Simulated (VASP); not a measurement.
# MgS (Fm-3m) in VASP: G0W0 quasiparticle levels with r2SCAN

Aim: the G0W0 quasiparticle levels of MgS with r2SCAN.

Program: VASP 6.6.1. These are calculated values, not measurements. Logs are shortened: lines on timing, memory, paths and dates and some standing lists are left out, and cuts for length are marked.

## Step 1: The cell of the first run

It takes space group Fm-3m (No. 225, cubic). Conventional cell: a = 5.203 Å, b = 5.203 Å, c = 5.203 Å, α = 90.00°, β = 90.00°, γ = 90.00°. Within 3.4 Å of Mg (site symmetry m-3m) lie 6 S at 2.60 Å. S (site symmetry m-3m) has 6 Mg at 2.60 Å within 3.4 Å.

## Step 2: G0W0 quasiparticle levels, r2SCAN

Contents of POSCAR:

```
MgS
1.0
    0.0000000000      2.6015179370      2.6015179370
    2.6015179370      0.0000000000      2.6015179370
    2.6015179370      2.6015179370      0.0000000000
Mg S
1 1
Direct
    0.0000000000      0.0000000000      0.0000000000
    0.5000000000      0.5000000000      0.5000000000
```

Contents of INCAR.step1:

```
  ALGO = Normal
  EDIFF = 1E-8
  ENCUT = 500
  ISMEAR = 0
  LASPH = T
  LCHARG = F
  LMIXTAU = T
  LREAL = F
  LWAVE = T
  METAGGA = R2SCAN
  NELM = 80
  PREC = Accurate
  SIGMA = 0.01
```

Contents of INCAR.step2:

```
  ALGO = Exact
  EDIFF = 1E-8
  ENCUT = 500
  ISMEAR = 0
  ISTART = 1
  LASPH = T
  LCHARG = F
  LMIXTAU = T
  LOPTICS = T
  LREAL = F
  LWAVE = T
  METAGGA = R2SCAN
  NBANDS = 50
  NELM = 1
  PREC = Accurate
  SIGMA = 0.01
```

Contents of INCAR.step3:

```
  ALGO = EVGW0
  EDIFF = 1E-8
  ENCUT = 500
  ENCUTGW = 150.0
  ISMEAR = 0
  ISTART = 1
  LASPH = T
  LCHARG = F
  LMIXTAU = T
  LREAL = F
  LWAVE = F
  METAGGA = R2SCAN
  NBANDS = 50
  NBANDSGW = 12
  NELMGW = 1
  NOMEGA = 96
  OMEGAMAX = 20
  PREC = Accurate
  PRECFOCK = Fast
  SIGMA = 0.01
```

Contents of KPOINTS:

```
k-points
0
Gamma
  6 6 6
```

Potentials or basis: VASP PAW PBE potentials, release 64 (Mg_GW, S_GW).

Command:

```bash
cat potpaw_PBE.64/Mg_GW/POTCAR potpaw_PBE.64/S_GW/POTCAR > POTCAR
cp INCAR.step1 INCAR
mpirun -np 1 vasp_std > vasp.out
cp INCAR.step2 INCAR
mpirun -np 1 vasp_std > vasp.out
cp INCAR.step3 INCAR
mpirun -np 1 vasp_std > vasp.out
```

OUTCAR:

```text
EDIFF = 1E-8
   ENCUT = 500
   ENCUTGW = 150.0
   ISMEAR = 0
   ISTART = 1
   LASPH = T
   LREAL = F
   METAGGA = R2SCAN
   NELMGW = 1
   PREC = Accurate
   PRECFOCK = Fast

 ion  position               nearest neighbor table
   1  0.000  0.000  0.000-
   2  0.500  0.500  0.500-

  LATTYP: Found a face centered cubic cell.
 ALAT       =     5.2030358740

  Lattice vectors:

 A1 = (   0.0000000000,   2.6015179370,   2.6015179370)
 A2 = (   2.6015179370,   0.0000000000,   2.6015179370)
 A3 = (   2.6015179370,   2.6015179370,   0.0000000000)

Analysis of symmetry for initial positions (statically):
=====================================================================
 Subroutine PRICEL returns:
 Original cell was already a primitive cell.

 Routine SETGRP: Setting up the symmetry group for a
 face centered cubic supercell.

 Subroutine GETGRP returns: Found 48 space group operations
 (whereof 48 operations were pure point group operations)
 out of a pool of 48 trial point group operations.

The static configuration has the point symmetry O_h .

Analysis of symmetry for dynamics (positions and initial velocities):
=====================================================================
 Subroutine PRICEL returns:
 Original cell was already a primitive cell.

 Routine SETGRP: Setting up the symmetry group for a
 face centered cubic supercell.

 Subroutine GETGRP returns: Found 48 space group operations
 (whereof 48 operations were pure point group operations)
 out of a pool of 48 trial point group operations.

The dynamic configuration has the point symmetry O_h .

 Subroutine INISYM returns: Found 48 space group operations
 (whereof 48 operations are pure point group operations),
 and found     1 'primitive' translations

----------------------------------------------------------------------------------------

                                     Primitive cell

  volume of cell :      35.2136

  direct lattice vectors                    reciprocal lattice vectors
     0.000000000  2.601517937  2.601517937    -0.192195484  0.192195484  0.192195484
     2.601517937  0.000000000  2.601517937     0.192195484 -0.192195484  0.192195484
     2.601517937  2.601517937  0.000000000     0.192195484  0.192195484 -0.192195484

  length of vectors
     3.679101949  3.679101949  3.679101949     0.332892344  0.332892344  0.332892344

  position of ions in fractional coordinates (direct lattice)
     0.000000000  0.000000000  0.000000000
     0.500000000  0.500000000  0.500000000

  ion indices of the primitive-cell ions
   primitive index   ion index
                 1           1
                 2           2

----------------------------------------------------------------------------------------

 KPOINTS: k-points

Automatic generation of k-mesh.
 Grid dimensions read from file:
 generate k-points for:    6    6    6

 Generating k-lattice:

  Cartesian coordinates                     Fractional coordinates (reciprocal lattice)
    -0.032032581  0.032032581  0.032032581     0.166666667  0.000000000  0.000000000
     0.032032581 -0.032032581  0.032032581     0.000000000  0.166666667  0.000000000
     0.032032581  0.032032581 -0.032032581     0.000000000  0.000000000  0.166666667

  Length of vectors
     0.055482057  0.055482057  0.055482057

  Shift w.r.t. Gamma in fractional coordinates (k-lattice)
     0.000000000  0.000000000  0.000000000

 Subroutine IBZKPT returns following result:
 ===========================================

 Found     16 irreducible k-points:

 Following reciprocal coordinates:
            Coordinates               Weight
  0.000000  0.000000  0.000000      1.000000
  0.166667  0.000000  0.000000      8.000000
  0.333333  0.000000  0.000000      8.000000
  0.500000  0.000000  0.000000      4.000000
  0.166667  0.166667  0.000000      6.000000
  0.333333  0.166667  0.000000     24.000000
[... 8 lines left out ...]
 -0.333333  0.333333  0.166667     24.000000
 -0.333333  0.500000  0.166667     12.000000
   k-points           NKPTS =     16   k-points in BZ     NKDIM =    216   number of bands    NBANDS=     50
   number of dos      NEDOS =    301   number of ions     NIONS =      2
   total plane-waves  NPLWV =  21952
   dimension x,y,z NGX =    28 NGY =   28 NGZ =   28
   dimension x,y,z NGXF=    56 NGYF=   56 NGZF=   56
   ions per type =               1   1
   NGX,Y,Z   is equivalent  to a cutoff of  12.65, 12.65, 12.65 a.u.
   NGXF,Y,Z  is equivalent  to a cutoff of  25.30, 25.30, 25.30 a.u.
 SYSTEM =  unknown system
   PREC   = accura    normal or accurate (medium, high low for compatibility)
   ISTART =      1    job   : 0-new  1-cont  2-samecut
   ICHARG =      0    charge: 1-file 2-atom 10-const
   ISPIN  =      1    spin polarized calculation?
   LNONCOLLINEAR =      F non collinear calculations
   LSORBIT =      F    spin-orbit coupling
   LASPH  =      T    aspherical Exc in radial PAW
   ENCUT  =  500.0 eV  36.75 Ry    6.06 a.u.   6.71  6.71  6.71*2*pi/ulx,y,z
   NELM   =     60;   NELMIN=  2; NELMDL=  0     # of ELM steps
   EDIFF  = 0.1E-07   stopping-criterion for ELM
   LREAL  =      F    real-space projection
   EDIFFG = 0.1E-06   stopping-criterion for IOM
   NSW    =      0    number of steps for IOM
   IBRION =     -1    ionic relax: 0-MD 1-quasi-New 2-CG
   NFREE  =      0    steps in history (QN), initial steepest desc. (CG)
   ISIF   =      0    stress and relaxation
   ISYM   =      3    0-nonsym 1-usesym 2-fastsym
   POTIM  = 0.5000    time-step for ionic-motion
   TEBEG  =    0.0;   TEEND  =   0.0 temperature during run
   PSTRESS=    0.0 pullay stress
   NELECT =       8.0000    total number of electrons
   NUPDOWN=      -1.0000    fix difference up-down
   EMIN   =  10.00;   EMAX   =-10.00  energy-range for DOS
   EFERMI =   0.00;   METHOD = LEGACY
   ISMEAR =     0;   SIGMA  =   0.01  broadening in eV -4-tet -1-fermi 0-gaus
   EFERMI_NEDOS =   21; number of points for ismear=-14 and -15
   IALGO  =     38    algorithm
   IMIX   =      4    mixing-type and parameters
     AMIX     =   0.40;   BMIX     =  1.00
     AMIX_MAG =   1.60;   BMIX_MAG =  1.00
  volume/ion in A,a.u.               =      17.61       118.82
  Fermi-wavevector in a.u.,A,eV,Ry     =   0.998929  1.887702 13.576701  0.997859
  Thomas-Fermi vector in A             =   2.131185
   LORBIT       =      0    0 simple, 1 ext, 2 COOP (PROOUT), +10 PAW based schemes
   METAGGA = R2SCAN    functional components
   LHFCALC =     T    Hartree Fock is set to
   PRECFOCK=fast      Normal, Fast or Accurate (Low or Medium for compatibility)
   ENCUT4O =  -1.0   cutoff for four orbital integrals eV
   NKREDX  =     1    reduce k-point grid by
   NKREDY  =     1    reduce k-point grid by
   NKREDZ  =     1    reduce k-point grid by
   AEXX    =    1.0000 exact exchange contribution
   HFSCREEN=    0.0000 screening length (either q_TF or 0.3 A-1)
   HFSCREENC=   0.0000 screening length for correlation (either q_TF or 0.3 A-1)
   ENCUTFOCK=  -1.0 apply spherical cutoff to Coloumb kernel
   IVDW    =     0    specifies the selected vdW correction
   LEPSILON=     F    determine dielectric tensor
   LRPA    =     F    only Hartree local field effects (RPA)
   LRPAFORCE           =     F    calculate RPA forces
   ENCUTGW             = 150.0    cutoff for response function in eV
   ENCUTGWSOFT         = 120.0    soft cutoff for Coulomb kernel in GW response function in eV
   ENCUTLF             =  -1.0    cutoff for local field effects
   NELMGW              =     1    number of iterations in solving QP/BSE equation
   NELMHF              =     1    number of iterations in the inner HF iteration
   NKREDLFX            =     1    NKREDLFY  =   1   NKREDLFZ  =   1
 non-spin polarized calculation
 Gauss-broadening in eV      SIGMA  =   0.01
  energy-cutoff  :      500.00
  volume of cell :       35.21
 maximum number of plane-waves:       911
  NGX = 16; NGY = 16; NGZ = 16
   NGX = 13   NGY = 13   NGZ = 13
 maximum number of plane-waves:       156

 QP shifts <psi_nk| G(iteration)W_0 |psi_nk>: iteration 1
 for sc-GW calculations column KS-energies equals QP-energies in previous step
 and V_xc(KS)=  KS-energies - (<T + V_ion + V_H > + <T+V_H+V_ion>^1  + <V_x>^1)

 k-point   1 :       0.0000    0.0000    0.0000
  band No.  KS-energies  QP-energies   sigma(KS)   V_xc(KS)     V^pw_x(r,r')   Z            occupation Imag(sigma)

      1      -9.6819      -9.8369     -13.6562     -13.4417     -20.8887       0.7228       2.0000       1.4960
      2       3.5063       2.9548     -14.2822     -13.5826     -16.2527       0.7883       2.0000       0.0367
      3       3.5063       2.9548     -14.2822     -13.5826     -16.2527       0.7883       2.0000       0.0367
      4       3.5063       2.9548     -14.2822     -13.5826     -16.2527       0.7883       2.0000       0.0367
      5       8.1313       8.4699      -8.8821      -9.2980      -5.2822       0.8141       0.0000      -0.0470
      6      12.0031      12.7155      -8.2138      -9.0965      -4.3116       0.8071       0.0000      -0.0601
      7      12.0031      12.7155      -8.2138      -9.0965      -4.3116       0.8071       0.0000      -0.0601
      8      12.0031      12.7155      -8.2138      -9.0965      -4.3116       0.8071       0.0000      -0.0601
      9      14.3640      15.3059      -8.9761     -10.1818      -4.6444       0.7811       0.0000      -0.0984
     10      14.3640      15.3059      -8.9761     -10.1818      -4.6444       0.7811       0.0000      -0.0984
     11      17.0672      16.7568      -6.9080      -6.4979      -1.7990       0.7570       0.0000      -0.2277
     12      17.7973      17.8552      -7.4172      -7.4936      -2.0036       0.7572       0.0000      -0.3540

 k-point   2 :       0.1667    0.0000    0.0000
  band No.  KS-energies  QP-energies   sigma(KS)   V_xc(KS)     V^pw_x(r,r')   Z            occupation Imag(sigma)
[... 225 lines left out ...]
      1      -7.9311      -7.8842     -14.4819     -14.5474     -21.4124       0.7152       2.0000       1.0805
      2      -0.3115      -1.1519     -12.5921     -11.4759     -15.5027       0.7529       2.0000       0.0784
      3       0.8821       0.1110     -12.9614     -11.9582     -15.4985       0.7686       2.0000       0.0583
      4       1.2950       0.5748     -12.9357     -12.0054     -15.2966       0.7741       2.0000       0.0521
      5       8.5520       9.1961      -8.5737      -9.3678      -5.1535       0.8112       0.0000      -0.0479
      6      10.3007      10.8678      -8.4152      -9.1144      -4.7228       0.8112       0.0000      -0.0534
      7      13.3890      14.0449      -8.5385      -9.3817      -4.0968       0.7778       0.0000      -0.0966
      8      14.0804      14.6610      -9.3165     -10.0679      -4.8101       0.7726       0.0000      -0.0995
      9      18.4562      18.6074      -8.6869      -8.8881      -3.1126       0.7517       0.0000      -0.4053
     10      19.5936      19.8442      -8.9209      -9.2505      -3.2873       0.7603       0.0000      -0.4782
     11      19.8392      20.3353      -9.2472      -9.8960      -3.7008       0.7647       0.0000      -0.4960
     12      19.9225      20.8952     -10.2334     -11.5142      -4.7554       0.7595       0.0000      -0.4144
```

Run time: 2.6 min. Hardware: 1 thread of Intel Xeon 6975P-C (Granite Rapids), shared host; peak memory 0.45 GiB.

What came out:

* Quasiparticle gap: 4.53 eV
* Least direct quasiparticle gap: 5.52 eV
* Band gap of the starting levels on the mesh: 3.43 eV
* Least direct gap of the starting levels on the mesh: 4.62 eV

Caveat: bands, screening cutoff and mesh are small and nothing is extrapolated, so the quasiparticle values aren't converged.
